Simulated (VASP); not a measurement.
Input of a VASP 6.6.1 run:

Contents of INCAR:

```
  PREC = Accurate
  ENCUT = 500
  EDIFF = 1E-6
  ISMEAR = 0
  SIGMA = 0.2
  LREAL = False
  LASPH = True
  NELM = 120
  ALGO = Normal
  ISIF = 2
  LWAVE = False
  LCHARG = False
  GGA = PE
  NBANDS = 24
  GGA_COMPAT = False
```

File KPOINTS:

```
Automatic mesh
0
Gamma
  4 4 2
```

File POSCAR:

```
SiP5
1.0
    4.9838719244      0.0000000000      0.0000000000
   -2.4919359622      4.3161596958      0.0000000000
    0.0000000000      0.0000000000      6.9212825058
Si P
1 5
Direct
    0.6666666667      0.3333333333      0.5000000000
    0.3333333333      0.6666666667      0.8571593351
    0.3333333333      0.6666666667      0.1428406649
    0.1605723956      0.8394276044      0.5000000000
    0.1605723956      0.3211447911      0.5000000000
    0.6788552089      0.8394276044      0.5000000000
```

Potentials or basis: VASP PAW PBE potentials, release 64 (Si, P).

Command:

```console
$ cat potpaw_PBE.64/Si/POTCAR potpaw_PBE.64/P/POTCAR > POTCAR
$ mpirun -np 1 vasp_std > vasp.out
```

Q: Predict the largest force.

A: 0.065 eV/Å.

Q: What does it give for the band gap on the k mesh?

A: Zero (an odd number of electrons rules out a gap without spin polarisation).

Q: Predict the pressure.

A: 0.1 GPa.

Forces on the atoms (eV/Å):
```
Si   0.000  0.000  0.000
P    0.000  0.000  0.027
P    0.000  0.000 -0.027
P   -0.057  0.033  0.000
P    0.000 -0.065  0.000
P    0.057  0.033  0.000
```

Caveat: the k points lie up to 0.45 Å⁻¹ apart, too coarse for converged energies and pressures of a metal; an odd number of electrons without spin polarisation forces a metal; a magnetic or distorted state may lie lower.

Run time: the PBE single point behind this (6 atoms in its input) took 32 s of wall time on one MPI rank of Intel Xeon 8481C. The host was shared with other jobs, which can slow a run.
